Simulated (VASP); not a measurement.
Set up this calculation in VASP 6.6.1, as the native input.

```yaml
Task: single point
Functional: PBEsol
Potentials_or_basis: VASP PAW PBE potentials, release 64 (Mg)
Cutoff: 600 eV
k_mesh: 8 × 8 × 5
Occupations: fermi-dirac, width 0.05 eV
Spin: no spin polarisation
Dipole_correction: no
Further_INCAR_settings: ALGO = Normal; EDIFF = 1e-06; NBANDS = 9
```

The structure of Mg lies in POSCAR:

```
Mg
1.0
    3.1739190450     -0.0000277654      0.0000000000
   -1.5869341191      2.7487076213      0.0000000000
    0.0000000000      0.0000000000      5.1718237184
Mg
2
Direct
    0.3333331347      0.6666665673      0.2500000000
    0.6666668653      0.3333334327      0.7500000000
```

One way to write it, as run:

INCAR

```
ALGO     = Normal         # electronic algorithm
EDIFF    = 1E-6           # SCF threshold, eV
ENCUT    = 600            # plane-wave cutoff, eV
GGA      = PS             # functional
GGA_COMPAT= F            
ISIF     = 2              # what is computed and relaxed
ISMEAR   = -1             # smearing method
LASPH    = T              # aspherical terms in the spheres
LCHARG   = F              # write CHGCAR
LREAL    = F              # projectors in reciprocal space
LWAVE    = F              # write WAVECAR
NBANDS   = 9              # bands
NELM     = 120            # most SCF steps
PREC     = Accurate       # precision mode
SIGMA    = 0.05           # smearing width, eV
```

KPOINTS

```
k-points
0
Gamma
  8 8 5
```

Potentials or basis: VASP PAW PBE potentials, release 64 (Mg).

Command:

```sh
$ cat potpaw_PBE.64/Mg/POTCAR > POTCAR
$ mpirun -np 1 vasp_std > vasp.out
```

Results of the run:

```json
{
  "Pressure": "-0.1 GPa",
  "Band gap on the k mesh": "zero (bands 2 and 3 overlap by 2.28 eV)"
}
```

Caveat: the PAW data sets were made with another functional, which shifts forces and pressure a little.

Wall time 15 s on 1 thread of Intel Xeon 8259CL, with other jobs on the host, peak memory 0.17 GiB.
